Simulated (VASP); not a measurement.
# Cr (Cmcm) in VASP: single point with PBE

Aim: the single point of Cr with PBE.

Everything below comes from runs of VASP 6.6.1. Logs are shortened: lines on timing, memory, paths and dates and some standing lists are left out, and cuts for length are marked.

## Step 1: The cell of the first run

The structure is orthorhombic, space group Cmcm (No. 63). The conventional cell has a = 4.031 Å, b = 2.850 Å, c = 4.031 Å, α = 90.00°, β = 90.00°, γ = 90.00°. Cr (site symmetry m2m) has 14 Cr at 2.41 to 2.85 Å within 3.2 Å.

## Step 2: Single point, PBE

File INCAR:

```
PREC = Accurate ; ENCUT = 500
EDIFF = 1E-6 ; ISMEAR = -1
SIGMA = 0.1 ; LREAL = False
LASPH = True ; NELM = 120
ALGO = Normal ; ISIF = 2
LWAVE = False ; LCHARG = False
GGA = PE ; NBANDS = 19
GGA_COMPAT = False
```

File KPOINTS:

```
Automatic mesh
0
Gamma
  8 8 4
```

File POSCAR:

```
Cr
1.0
   -1.4250000000      1.4250000000      1.4250000000
    1.4250000000     -1.4250000000      1.4250000000
    2.8500000000      2.8500000000     -2.8500000000
Cr
2
Direct
   -0.0184210526     -0.0184210526     -0.2500000000
    0.0184210526      0.0184210526      0.2500000000
```

Potentials or basis: VASP PAW PBE potentials, release 64 (Cr_pv).

Launch:

```console
> cat potpaw_PBE.64/Cr_pv/POTCAR > POTCAR
> mpirun -np 1 vasp_std > vasp.out
```

OUTCAR:

```text
PREC = Accurate
   ENCUT = 500
   EDIFF = 1E-6
   ISMEAR = -1
   LREAL = False
   LASPH = True
   NELM = 120
   ISIF = 2
   GGA = PE

 ion  position               nearest neighbor table
   1  0.982  0.982  0.750-   2 2.41   2 2.41   2 2.53   2 2.53   2 2.85   2 2.85   2 2.85   2 2.85

   2  0.018  0.018  0.250-   1 2.41   1 2.41   1 2.53   1 2.53   1 2.85   1 2.85   1 2.85   1 2.85

  LATTYP: Found a base centered orthorhombic cell.
 ALAT       =     2.8500000000
 B/A-ratio  =     1.4142135624
 C/A-ratio  =     1.4142135624

  Lattice vectors:

 A1 = (  -1.4250000000,   1.4250000000,   1.4250000000)
 A2 = (   1.4250000000,  -1.4250000000,   1.4250000000)
 A3 = (   2.8500000000,   2.8500000000,   0.0000000000)

Analysis of symmetry for initial positions (statically):
=====================================================================
 Subroutine PRICEL returns:
 Original cell was already a primitive cell.

 Routine SETGRP: Setting up the symmetry group for a
 base centered orthorhombic supercell.

 Subroutine GETGRP returns: Found  8 space group operations
 (whereof  4 operations were pure point group operations)
 out of a pool of  8 trial point group operations.

The static configuration has the point symmetry C_2h.
 The point group associated with its full space group is D_2h.

Analysis of symmetry for dynamics (positions and initial velocities):
=====================================================================
 Subroutine PRICEL returns:
 Original cell was already a primitive cell.

 Routine SETGRP: Setting up the symmetry group for a
 base centered orthorhombic supercell.

 Subroutine GETGRP returns: Found  8 space group operations
 (whereof  4 operations were pure point group operations)
 out of a pool of  8 trial point group operations.

The dynamic configuration has the point symmetry C_2h.
 The point group associated with its full space group is D_2h.

 Subroutine INISYM returns: Found  8 space group operations
 (whereof  4 operations are pure point group operations),
 and found     1 'primitive' translations

----------------------------------------------------------------------------------------

                                     Primitive cell

  volume of cell :      23.1491

  direct lattice vectors                    reciprocal lattice vectors
    -1.425000000  1.425000000  1.425000000     0.000000000  0.350877193  0.350877193
     1.425000000 -1.425000000  1.425000000     0.350877193  0.000000000  0.350877193
     2.850000000  2.850000000 -2.850000000     0.175438596  0.175438596  0.000000000

  length of vectors
     2.468172401  2.468172401  4.936344802     0.496215285  0.496215285  0.248107643

  position of ions in fractional coordinates (direct lattice)
     0.981578947  0.981578947  0.750000000
     0.018421053  0.018421053  0.250000000

  ion indices of the primitive-cell ions
   primitive index   ion index
                 1           1
                 2           2

----------------------------------------------------------------------------------------

 KPOINTS: Automatic mesh

Automatic generation of k-mesh.
 Grid dimensions read from file:
 generate k-points for:    8    8    4

 Generating k-lattice:

  Cartesian coordinates                     Fractional coordinates (reciprocal lattice)
     0.000000000  0.043859649  0.043859649     0.125000000  0.000000000  0.000000000
     0.043859649  0.000000000  0.043859649     0.000000000  0.125000000  0.000000000
     0.043859649  0.043859649  0.000000000     0.000000000  0.000000000  0.250000000

  Length of vectors
     0.062026911  0.062026911  0.062026911

  Shift w.r.t. Gamma in fractional coordinates (k-lattice)
     0.000000000  0.000000000  0.000000000

 Subroutine IBZKPT returns following result:
 ===========================================

 Found     55 irreducible k-points:

 Following reciprocal coordinates:
            Coordinates               Weight
  0.000000  0.000000  0.000000      1.000000
  0.125000  0.000000  0.000000      8.000000
  0.250000  0.000000  0.000000      8.000000
  0.375000  0.000000  0.000000      8.000000
  0.500000  0.000000  0.000000      2.000000
  0.125000  0.125000  0.000000      4.000000
[... 16 lines left out ...]
  0.125000  0.000000  0.250000      8.000000
  0.250000  0.000000  0.250000      4.000000
 [... further k-points ...]
   k-points           NKPTS =     55   k-points in BZ     NKDIM =     55   number of bands    NBANDS=     19
   number of dos      NEDOS =    301   number of ions     NIONS =      2
   total plane-waves  NPLWV =  11664
   dimension x,y,z NGX =    18 NGY =   18 NGZ =   36
   dimension x,y,z NGXF=    36 NGYF=   36 NGZF=   72
   ions per type =               2
   NGX,Y,Z   is equivalent  to a cutoff of  12.12, 12.12, 12.12 a.u.
   NGXF,Y,Z  is equivalent  to a cutoff of  24.25, 24.25, 24.25 a.u.
 SYSTEM =  unknown system
   PREC   = accura    normal or accurate (medium, high low for compatibility)
   ISTART =      0    job   : 0-new  1-cont  2-samecut
   ICHARG =      2    charge: 1-file 2-atom 10-const
   ISPIN  =      1    spin polarized calculation?
   LNONCOLLINEAR =      F non collinear calculations
   LSORBIT =      F    spin-orbit coupling
   LASPH  =      T    aspherical Exc in radial PAW
   ENCUT  =  500.0 eV  36.75 Ry    6.06 a.u.   4.50  4.50  9.00*2*pi/ulx,y,z
   NELM   =    120;   NELMIN=  2; NELMDL= -5     # of ELM steps
   EDIFF  = 0.1E-05   stopping-criterion for ELM
   LREAL  =      F    real-space projection
   EDIFFG = 0.1E-04   stopping-criterion for IOM
   NSW    =      0    number of steps for IOM
   IBRION =     -1    ionic relax: 0-MD 1-quasi-New 2-CG
   NFREE  =      0    steps in history (QN), initial steepest desc. (CG)
   ISIF   =      2    stress and relaxation
   ISYM   =      2    0-nonsym 1-usesym 2-fastsym
   POTIM  = 0.5000    time-step for ionic-motion
   TEBEG  =    0.0;   TEEND  =   0.0 temperature during run
   PSTRESS=    0.0 pullay stress
   NELECT =      24.0000    total number of electrons
   NUPDOWN=      -1.0000    fix difference up-down
   EMIN   =  10.00;   EMAX   =-10.00  energy-range for DOS
   EFERMI =   0.00;   METHOD = LEGACY
   ISMEAR =    -1;   SIGMA  =   0.10  broadening in eV -4-tet -1-fermi 0-gaus
   EFERMI_NEDOS =   21; number of points for ismear=-14 and -15
   IALGO  =     38    algorithm
   IMIX   =      4    mixing-type and parameters
     AMIX     =   0.40;   BMIX     =  1.00
     AMIX_MAG =   1.60;   BMIX_MAG =  1.00
  volume/ion in A,a.u.               =      11.57        78.11
  Fermi-wavevector in a.u.,A,eV,Ry     =   1.656916  3.131116 37.353017  2.745369
  Thomas-Fermi vector in A             =   2.744758
   LORBIT       =      0    0 simple, 1 ext, 2 COOP (PROOUT), +10 PAW based schemes
   GGA     = PE    functional components
   LHFCALC =     F    Hartree Fock is set to
   AEXX    =    0.0000 exact exchange contribution
   IVDW    =     0    specifies the selected vdW correction
   LEPSILON=     F    determine dielectric tensor
   LRPA    =     F    only Hartree local field effects (RPA)
 non-spin polarized calculation
  energy-cutoff  :      500.00
  volume of cell :       23.15
 maximum number of plane-waves:       609
   NGX =  9   NGY =  9   NGZ = 17

 number of electron      24.0000002 magnetization

 Free energy of the ion-electron system (eV)
  ---------------------------------------------------
  ext. energy  EPLUGINS =         0.00000000
  ---------------------------------------------------
  free energy    TOTEN  =       -19.02623997 eV

  energy without entropy =      -18.98413675  energy(sigma->0) =      -19.00518836

 E-fermi :  10.8047     XC(G=0): -13.6618

 val. band max:       10.6906714893   @ k =  -0.2500   0.2500   0.5000
 cond. band min:      10.8883315136   @ k =  -0.2500   0.2500   0.2500
 fundamental gap:      0.1976600243
 Fermi energy:        10.8047435833

 k-point     1 :       0.0000    0.0000    0.0000
  band No.  band energies     occupation
      1     -32.7151      2.00000
      2     -32.0848      2.00000
      3     -31.8064      2.00000
      4     -31.8048      2.00000
      5     -31.8029      2.00000
      6     -31.7832      2.00000
[... 11 lines left out ...]
     18      13.7160      0.00000
     19      18.0309      0.00000

 k-point     2 :       0.1250    0.0000    0.0000
  band No.  band energies     occupation
      1     -32.6436      2.00000
      2     -32.1180      2.00000
      3     -31.9361      2.00000
      4     -31.8526      2.00000
      5     -31.8361      2.00000
      6     -31.7968      2.00000
[... 11 lines left out ...]
     18      14.7469      0.00000
     19      18.0296      0.00000

 k-point     3 :       0.2500    0.0000    0.0000
  band No.  band energies     occupation
      1     -32.5469      2.00000
      2     -32.2723      2.00000
      3     -32.1711      2.00000
      4     -31.9372      2.00000
      5     -31.8917      2.00000
      6     -31.7992      2.00000
[... 11 lines left out ...]
     18      15.4253      0.00000
     19      18.0292      0.00000

 k-point     4 :       0.3750    0.0000    0.0000
  band No.  band energies     occupation
      1     -32.6407      2.00000
      2     -32.5811      2.00000
      3     -32.1228      2.00000
      4     -32.0374      2.00000
      5     -31.8497      2.00000
      6     -31.8007      2.00000
[... 407 lines left out ...]
     18      13.1055      0.00000
     19      18.0288      0.00000

 k-point    23 :       0.1250    0.0000    0.2500
  band No.  band energies     occupation
      1     -32.4506      2.00000
      2     -32.1711      2.00000
      3     -32.0029      2.00000
      4     -31.8884      2.00000
      5     -31.8490      2.00000
      6     -31.8335      2.00000
[... 11 lines left out ...]
     18      13.0807      0.00000
     19      18.0307      0.00000

 k-point    24 :       0.2500    0.0000    0.2500
  band No.  band energies     occupation
      1     -32.4488      2.00000
      2     -32.4488      2.00000
      3     -32.0164      2.00000
      4     -32.0164      2.00000
      5     -31.8446      2.00000
      6     -31.8446      2.00000
[... 11 lines left out ...]
     18      13.0788      0.00000
     19      18.0300      0.00000

 [... further k-points ...]

------------------------ aborting loop because EDIFF is reached ----------------------------------------

  FORCE on cell =-STRESS in cart. coord.  units (eV):
  Direction    XX          YY          ZZ          XY          YZ          ZX
  --------------------------------------------------------------------------------------
  -------------------------------------------------------------------------------------
  Total       -0.0365267     -0.0365267     -0.0058041     -0.0020839      0.0000000      0.0000000
  in kB       -2.5280557     -2.5280557     -0.4017110     -0.1442259      0.0000000      0.0000000
  external PRESSURE =      -1.8192742 kB  Pullay stress =       0.0000000 kB

 VOLUME and BASIS-vectors are now :
 -----------------------------------------------------------------------------
  energy-cutoff  :      500.00
  volume of cell :       23.15
      direct lattice vectors                 reciprocal lattice vectors
    -1.425000000  1.425000000  1.425000000     0.000000000  0.350877193  0.350877193
     1.425000000 -1.425000000  1.425000000     0.350877193  0.000000000  0.350877193
     2.850000000  2.850000000 -2.850000000     0.175438596  0.175438596  0.000000000

 POSITION                                       TOTAL-FORCE (eV/Angst)
 -----------------------------------------------------------------------------------
      2.13750      2.13750      0.66000         0.000000      0.000000      0.310286
      0.71250      0.71250     -0.66000        -0.000000     -0.000000     -0.310286
 -----------------------------------------------------------------------------------
    total drift:                               -0.000000     -0.000000      0.000000

  FREE ENERGIE OF THE ION-ELECTRON SYSTEM (eV)
  ---------------------------------------------------
  free  energy   TOTEN  =       -19.0262399657 eV

  energy  without entropy=      -18.9841367484  energy(sigma->0) =      -19.00518836
```

It took 29 s on 1 thread of Intel Xeon (Emerald Rapids), shared host; peak memory 0.14 GiB.

Results:

* Free energy: -19.0262 eV
* Pressure: -0.2 GPa
* Largest force: 0.310 eV/Å
* Band gap on the k mesh: zero (bands 12 and 13 overlap by 1.61 eV)

Forces on the atoms (eV/Å):
```
Cr   0.000  0.000  0.310
Cr   0.000  0.000 -0.310
```

Levels at points of the mesh, in eV from the Fermi level:
```csv
k point,band 10,band 11,band 12,band 13,band 14,band 15
"(0.00, 0.00, 0.00)",-0.81,-0.81,-0.75,1.25,1.26,1.26
"(0.50, 0.00, 0.00)",-2.34,1.18,1.18,1.30,1.30,1.64
"(0.50, 0.50, 0.00)",-2.27,1.20,1.25,1.62,2.49,2.56
"(0.00, 0.00, 0.50)",-1.61,-1.14,-1.14,0.86,0.86,1.01
"(0.50, 0.00, 0.50)",-2.01,-1.54,-1.45,0.99,1.13,1.64
"(0.50, 0.50, 0.50)",-2.65,-0.47,-0.47,0.67,0.67,2.75
```

Caveat: the k points lie up to 0.39 Å⁻¹ apart, too coarse for converged energies and pressures of a metal; the run has no spin polarisation.

The gap in the log of VASP goes by the Fermi energy; the results here count the filled bands.